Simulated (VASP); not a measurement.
Crystal: Mg.

```
CELL_PARAMETERS angstrom
-1.79186 1.79186 1.79186
1.79186 -1.79186 1.79186
1.79186 1.79186 -1.79186
ATOMIC_POSITIONS crystal
Mg 0.00000 0.00000 0.00000
```

Base run:

```yaml
Program: VASP 6.6.1
Functional: PBEsol
Potentials_or_basis: VASP PAW PBE potentials, release 64 (Mg)
Cutoff: 520 eV
k_mesh: 13 × 13 × 13
Occupations: fermi-dirac, width 0.05 eV
Spin: no spin polarisation
```

Its results: band gap on the k mesh zero (band 1 reaches 5.10 eV, above the bottom of band 2 at 1.79 eV); pressure -0.7 GPa.

Question: The run is repeated on the same cell with these changes: functional from PBEsol to PBE. What comes out?

Answer: Band gap on the k mesh zero (band 1 reaches 5.15 eV, above the bottom of band 2 at 1.83 eV); pressure -0.1 GPa.

PBE binds less tightly than PBEsol, so the same cell stands under more pressure.

Caveats: the PAW data sets were made with another functional, which shifts forces and pressure a little (some runs).

Timing: of two timed runs behind this, the shorter took 17 s of wall time and the longer 18 s, on one MPI rank of Intel Xeon 8259CL. Launch command: `mpirun -np 1 vasp_std > vasp.out`. The hosts were shared with other jobs.
